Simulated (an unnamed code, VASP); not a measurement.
## TaN in VASP and in the unnamed code

The input POSCAR:

```
TaN
1.0
    0.0000000000      2.1790013100      2.1790013100
    2.1790013100      0.0000000000      2.1790013100
    2.1790013100      2.1790013100      0.0000000000
Ta N
1 1
Direct
    0.5000000000      0.5000000000      0.5000000000
    0.0000000000      0.0000000000      0.0000000000
```

INCAR.step1

```
SYSTEM = TaN
ALGO = Normal
EDIFF = 1E-5
EDIFFG = -0.005
ENCUT = 770
GGA = PE
GGA_COMPAT = .FALSE.
IBRION = 2
ISIF = 3
ISMEAR = -1
LASPH = .TRUE.
LCHARG = .FALSE.
LDAU = .TRUE.
LDAUJ = 0 0
LDAUL = 2 -1
LDAUTYPE = 2
LDAUU = 6 0
LMAXMIX = 4
LREAL = .FALSE.
LWAVE = .TRUE.
NELM = 200
NELMIN = 4
NSW = 100
PREC = Accurate
SIGMA = 0.05
```

File INCAR.step2:

```
SYSTEM = TaN
ALGO = Normal
EDIFF = 1E-7
EDIFFG = -0.01
ENCUT = 770
GGA_COMPAT = .FALSE.
IBRION = 2
ISIF = 3
ISMEAR = -1
ISTART = 1
LASPH = .TRUE.
LCHARG = .FALSE.
LDAU = .TRUE.
LDAUJ = 0 0
LDAUL = 2 -1
LDAUPRINT = 1
LDAUTYPE = 2
LDAUU = 6 0
LMAXMIX = 4
LMIXTAU = .TRUE.
LREAL = .FALSE.
LWAVE = .FALSE.
METAGGA = R2SCAN
NELM = 200
NELMIN = 4
NSW = 60
PREC = Accurate
SIGMA = 0.05
```

File KPOINTS:

```
k-points
0
G
  10 10 10
  0 0 0
```

File input.yaml:

```yaml
crystal:
  lattice:
    - [0.0, 2.17900131, 2.17900131]
    - [2.17900131, 0.0, 2.17900131]
    - [2.17900131, 2.17900131, 0.0]
  atoms:
    - { symbol: Ta, position: [0.5, 0.5, 0.5] }
    - { symbol: "N", position: [0.0, 0.0, 0.0] }
hamiltonian:
  xc: r2scan
  pseudopotentials: { kind: paw }
  hubbard: { sites: [{ species: Ta, l: d, u_eff: 6.0 }] }
kpoints:
  mp_grid: { grid: [10, 10, 10] }
scf:
  occupations: { method: fermi_dirac, width: 0.05 }
output:
  forces: true
  stress: true
  eigenvalues: true
  write_density: true
  write_potential: true
  elf: true
  volumetric_format: npy
relax:
  f_tol: 0.01
  max_steps: 40
  cell: { stress_tol: 0.05 }
```

Alike in both runs: task relaxation of cell and atoms; functional r2SCAN; k mesh 10 × 10 × 10; occupations fermi-dirac, width 0.05 eV; no spin polarisation; Hubbard terms Ta d U = 6.0 eV.

|  | VASP | unnamed code |
| --- | --- | --- |
| version | VASP 6.6.1 | unnamed code |
| potentials or method | VASP PAW PBE potentials, release 64 (Ta_sv_GW, N) | unnamed-code PAW |
| plane-wave cutoff (eV) | 770 | 500 |
| valence electrons in the cell | 18 | 18 |

|  | VASP | unnamed code | unnamed code less VASP |
| --- | --- | --- | --- |
| gap on the k mesh at the Fermi level, each at its own relaxed structure (eV) | none | none | - |
| relaxed volume (Å³/atom) | 11.19 | 10.81 | -0.379 |
| relaxed length of the cell vector where the two differ most in proportion (Å) | 3.163 | 3.127 | -0.0361 |

VASP's potentials were made for PBE, not for r2SCAN. The programs project onto different local orbitals, so the same U acts differently, and such runs can settle in different states. A gap of «none» marks a metal or a gap that the smearing closes.

Neither program's run includes spin-orbit coupling. Noted on the unnamed code's run: the plane-wave basis is chosen anew once the cell has moved, so the energies of steps on either side of that aren't comparable.

Cost of the runs:

|  | VASP | unnamed code |
| --- | --- | --- |
| wall time | not given | 6.8 s |
| run on | 1 core | 2 threads |
| processor | Intel Xeon Platinum 8259CL (Skylake/Cascade Lake) | Arm Neoverse V2 |
| launch command | `mpirun -np 1 vasp_std > vasp.out` | `dft run input.yaml --threads 2 --pin off --max-ram 5632MiB --backend cpu --events-out ev --progress --plain --runs-dir out` |

Each time is that of a single run on a host shared with other jobs, which can slow it. The unnamed code's time covers its whole relaxation, of 5 steps. The unnamed code was a development build. These times show the scale of the cost.
